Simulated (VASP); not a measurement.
Wanted: the native input for a VASP 6.6.1 run.

* Task: single point
* Functional: PBE
* Potentials or basis: VASP PAW PBE potentials, release 64 (Cd, Se, Zn)
* Cutoff: 400 eV
* k mesh: 6 × 6 × 1
* Occupations: gaussian, width 0.05 eV
* Spin: no spin polarisation
* Dipole correction: yes
* Further INCAR settings: ALGO = Normal; EDIFF = 1e-06; NBANDS = 32; NELMDL = -8

The structure of ZnCd2Se2 lies in POSCAR:

```
ZnCd2Se2
1.0
    4.1504522600      0.0000000000      0.0000000000
    0.0000000000      4.1504522600      0.0000000000
    0.0000000000      0.0000000000     23.9619721003
Cd Se Zn
2 2 1
Direct
    0.0000000000      0.0000000000      0.3755951289
    0.0000000000      0.0000000000      0.6357492263
    0.5000000000      0.0000000000      0.4437497395
    0.0000000000      0.5000000000      0.5611775000
    0.5000000000      0.5000000000      0.5040482426
```

One way to write it, as run:

INCAR

```
PREC = Accurate
ENCUT = 400
EDIFF = 1E-6
ISMEAR = 0
SIGMA = 0.05
LREAL = F
LASPH = T
NELM = 120
ALGO = Normal
ISIF = 2
LWAVE = F
LCHARG = T
LDIPOL = T
IDIPOL = 3
DIPOL = 0.5 0.5 0.504
GGA = PE
LELF = T
LVHAR = T
LVACPOTAV = T
NBANDS = 32
GGA_COMPAT = F
NELMDL = -8
```

KPOINTS

```
Automatic mesh
0
Gamma
  6 6 1
```

Potentials or basis: VASP PAW PBE potentials, release 64 (Cd, Se, Zn).

Command:

```sh
$ cat potpaw_PBE.64/Cd/POTCAR potpaw_PBE.64/Se/POTCAR potpaw_PBE.64/Zn/POTCAR > POTCAR
$ mpirun -np 1 vasp_std > vasp.out
```

It gave:

* Largest force: 0.332 eV/Å
* Band gap on the k mesh: zero (bands 24 and 25 overlap by 0.63 eV)

Wall time 7.4 min on 1 thread of Intel Xeon 8259CL (shared host), peak memory 0.4 GiB.
